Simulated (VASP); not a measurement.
SnSe5:

```
Sn Se
1.0
     6.59321    0.00000    0.00000
    -3.29661    5.70989    0.00000
     0.00000    0.00000    3.84231
Sn Se
1 5
Cartesian
  0.0000 0.0000 0.0000
  4.3240 0.0000 1.9212
  3.2966 1.9033 0.0000
  1.1346 1.9652 1.9212
  -2.1620 3.7447 1.9212
  0.0000 3.8066 0.0000
```

The cell was generated, and may not be a known phase.

- Program: VASP 6.6.1
- Task: relaxation of cell and atoms
- Functional: PBE
- Potentials or basis: VASP PAW PBE potentials, release 64 (Sn_d, Se)
- Cutoff: 600 eV
- k mesh: 6 × 6 × 10
- Occupations: gaussian, width 0.1 eV
- Spin: no spin polarisation

At the start: pressure -0.5 GPa; volume 24.11 Å³/atom.

Question: How do energy, volume and symmetry change on relaxing?

Answer: Over 12 steps the energy falls by 3.1 meV/atom and the volume is 23.65 Å³/atom (-1.9 %); space group P-62m (No. 189, to 0.1 Å) before and after.

The path:
```tsv
step	energy change (eV)	largest force (eV/Å)	pressure (GPa)	volume (Å³)
1	0.0000	0.0527	-0.53	144.65
2	-0.0075	0.0478	0.02	143.00
3	-0.0092	0.0443	0.42	141.84
4	-0.0145	0.0536	0.17	141.98
5	-0.0163	0.0650	-0.12	142.14
6	-0.0164	0.0631	-0.07	142.11
7	-0.0171	0.0529	0.00	141.91
8	-0.0178	0.0263	0.19	141.37
9	-0.0183	0.0174	0.07	141.67
10	-0.0184	0.0095	-0.04	141.93
11	-0.0186	0.0027	0.00	141.92
12	-0.0186	0.0050	0.03	141.92
```

Final structure:
```xyz
6
Lattice="6.4670 0.0000 0.0000 -3.2335 5.6006 0.0000 0.0000 0.0000 3.9182" Properties=species:S:1:pos:R:3 pbc="T T T"
Sn    0.0000    0.0000    3.9182
Se    4.2026    0.0000    1.9591
Se    3.2335    1.8669    3.9182
Se    1.1322    1.9611    1.9591
Se    4.3658    3.6395    1.9591
Se    0.0000    3.7337    3.9182
```

The PBE cell relaxation behind this (6 atoms in its input) took 12 min (wall time) on one MPI rank of AMD EPYC 9R45 (Zen 5). Launch command: `mpirun -np 1 vasp_std > vasp.out`. The host was shared with other jobs, which can slow a run.
